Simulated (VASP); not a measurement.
Input of a VASP 6.6.1 run:

INCAR

```
PREC = Accurate
ENCUT = 600
EDIFF = 1E-7
ISMEAR = 0
SIGMA = 0.1
LREAL = False
LASPH = True
NELM = 150
ALGO = Normal
ISIF = 3
LWAVE = False
LCHARG = False
ISPIN = 2
MAGMOM = -0.03 -0.03 0.15 0.15 0.15 0.15
LORBIT = 11
LMAXMIX = 4
GGA = PS
IBRION = 2
NSW = 100
EDIFFG = -0.005
```

File KPOINTS:

```
Automatic mesh
0
Gamma
  10 10 10
```

Contents of POSCAR:

```
TiCo2
1.0
    0.0000000000      3.2763183460      3.2763183460
    3.2763183460      0.0000000000      3.2763183460
    3.2763183460      3.2763183460      0.0000000000
Ti Co
2 4
Direct
    0.5000000000      0.5000000000      0.5000000000
    0.7500000000      0.7500000000      0.7500000000
    0.1250000000      0.1250000000      0.1250000000
    0.6250000000      0.1250000000      0.1250000000
    0.1250000000      0.1250000000      0.6250000000
    0.1250000000      0.6250000000      0.1250000000
```

Potentials or basis: VASP PAW PBE potentials, release 64 (Ti_sv, Co).

Run with:

```console
$ cat potpaw_PBE.64/Ti_sv/POTCAR potpaw_PBE.64/Co/POTCAR > POTCAR
$ mpirun -np 1 vasp_std > vasp.out
```

Task: What does it give for the space group after relaxing (to 0.1 Å)?

Result: Fd-3m (No. 227).

Task: Predict the relaxed volume.

Result: 11.68 Å³/atom.

Task: Predict the band gap on the k mesh.

Result: Zero (filled and empty bands overlap).

Task: Predict the net moment.

Result: 0.00 μB per cell.

The path:
```csv
step,energy change (eV),largest force (eV/Å),pressure (GPa),volume (Å³)
1,0.0000,0.0000,-0.76,70.34
2,0.0006,0.0000,1.10,69.77
3,-0.0005,0.0000,0.01,70.11
```

Caveat: the PAW data sets were made with another functional, which shifts forces and pressure a little.

Timing: the PBEsol cell relaxation behind this (6 atoms in its input) took 19 min of wall time on one MPI rank of Intel Xeon Platinum 8488C (Sapphire Rapids). The host was shared with other jobs.
